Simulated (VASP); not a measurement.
The system is CaF2.

```
Ca F
1.0
     0.00000    2.67525    2.67525
     2.67525    0.00000    2.67525
     2.67525    2.67525    0.00000
Ca F
1 2
Direct
  0.00000 0.00000 0.00000
  0.75000 0.75000 0.75000
  0.25000 0.25000 0.25000
```

Base run:

```yaml
Program: VASP 6.6.1
Functional: PBEsol
Potentials_or_basis: VASP PAW PBE potentials, release 64 (Ca_sv, F)
Cutoff: 600 eV
k_mesh: 8 × 8 × 8
Occupations: fermi-dirac, width 0.05 eV
Spin: no spin polarisation
```

Its results: band gap on the k mesh 7.46 eV (least direct gap 7.72 eV); pressure 4.1 GPa.

Task: The run is repeated on the same cell with these changes: functional from PBEsol to r2SCAN; cutoff from 600 eV to 660 eV. What comes out?

Result: Band gap on the k mesh 8.32 eV (least direct gap 8.59 eV); pressure 5.5 GPa.

Caveats: the cell stands under pressure; the PAW data sets were made with another functional, which shifts forces and pressure a little.

A k mesh can miss the band edges.

Wall-clock times with 3 atoms in the input: PBEsol single point, 42 s; r2SCAN single point, 2 min. They ran on one MPI rank of Intel Xeon 8259CL. Launch command: `mpirun -np 1 vasp_std > vasp.out`. Each time covers all that its run computed. The hosts were shared with other jobs, which can slow a run.
